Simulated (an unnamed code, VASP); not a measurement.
Al3BN2 in VASP and in the unnamed code

```
Al B N
1.0
     5.13120    0.00000    0.00000
    -2.56560    4.44375    0.00000
     0.00000    0.00000    2.71410
Al B N
3 1 2
Direct
  0.50000 0.00000 0.50000
  0.00000 0.50000 0.50000
  0.50000 0.50000 0.50000
  0.00000 0.00000 0.50000
  0.33333 0.66667 0.00000
  0.66667 0.33333 0.00000
```

Alike in both runs: functional PBE; k mesh 6 × 6 × 6; occupations gaussian, width 0.1 eV; no spin polarisation.

The unnamed code relaxed the structure, and its values are those at the end. VASP's run is a single point on that final structure, the one shown.

```csv
,VASP,unnamed code
version,VASP 6.6.1,unnamed code
potentials or method,"VASP PAW PBE potentials, release 64 (Al, B, N)","scalar-relativistic, plane waves, PAW"
plane-wave cutoff (eV),520,420
valence electrons in the cell,22,22
```

The unnamed code gave:

| Quantity | Value |
| --- | --- |
| gap on the k mesh at the Fermi level (eV) | none |
| pressure (GPa) | 0.1 |

Estimate VASP's values.

gap on the k mesh at the Fermi level (eV): none; pressure (GPa): -0.1.

A gap of «none» marks a metal or a gap that the smearing closes.

The k mesh is coarse, so the values compare programs but aren't converged.

Time and hardware:

|  | VASP | unnamed code |
| --- | --- | --- |
| wall time | not given | 18 s |
| run on | 1 core | 1 thread |
| processor | Intel Xeon Platinum 8488C (Sapphire Rapids) | Intel Xeon at 2.7 GHz |
| launch command | `mpirun -np 1 vasp_std > vasp.out` | `dft run input.yaml --threads 1 --pin off --max-ram 2560MiB --backend cpu --events-out ev --progress --plain --runs-dir out` |

Each run was timed once on a host shared with other jobs, which can slow it. The unnamed code's time covers its whole relaxation, of 5 steps. The unnamed code was a development build.
